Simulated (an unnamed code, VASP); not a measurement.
**La2SbAs3 in VASP and in the unnamed code**

```xyz
6
Lattice="4.7234 0.0000 0.0000 -2.3617 4.0906 0.0000 0.0000 0.0000 8.1324" Properties=species:S:1:pos:R:3 pbc="T T T"
La    2.3617    1.3635    2.1023
La    2.3617    1.3635    6.0301
Sb    0.0000    0.0000    0.0000
As    0.0000    0.0000    4.0662
As    0.0000    2.7270    0.0000
As    0.0000    2.7270    4.0662
```

Change from the starting cell: species swapped into the Ce2CoSi3 type (P-6m2, No. 187).

Alike in both runs: functional PBE; k mesh 6 × 6 × 2; occupations gaussian, width 0.1 eV; no spin polarisation.

The unnamed code relaxed the structure, and its values are those at the end. VASP's run is a single point on that final structure, the one shown.

|  | VASP | unnamed code |
| --- | --- | --- |
| version | VASP 6.6.1 | unnamed code |
| potentials or method | VASP PAW PBE potentials, release 64 (La, Sb, As) | scalar-relativistic, plane waves, PAW |
| plane-wave cutoff (eV) | 520 | 420 |
| valence electrons in the cell | 42 | 82 |

|  | VASP | unnamed code | unnamed code less VASP |
| --- | --- | --- | --- |
| gap on the k mesh at the Fermi level (eV) | none | none | - |
| pressure (GPa) | -0.1 | -0.1 | -0.04 |
| rms of the force components (eV/Å) | 0.008 | 0.008 | 0.0000 |

A gap of «none» marks a metal or a gap that the smearing closes. VASP's potentials hold 42 valence electrons a cell and the unnamed code's 82, so a difference there can come from the potentials and not from the codes.

The k mesh is coarse, so the values compare programs but aren't converged. Neither program's run includes spin-orbit coupling.

Time and hardware:

|  | VASP | unnamed code |
| --- | --- | --- |
| wall time | not given | 69 s |
| run on | 1 core | 1 thread |
| processor | Intel Xeon Platinum 8488C (Sapphire Rapids) | Intel Xeon Platinum 8375C (Ice Lake) |
| launch command | `mpirun -np 1 vasp_std > vasp.out` | `dft run input.yaml --threads 1 --pin off --max-ram 2560MiB --backend cpu --events-out ev --progress --plain --runs-dir out` |

Each run was timed once on a host shared with other jobs, which can slow it. The unnamed code's time covers its whole relaxation, of 6 steps. The unnamed code was a development build. These times show the scale of the cost.
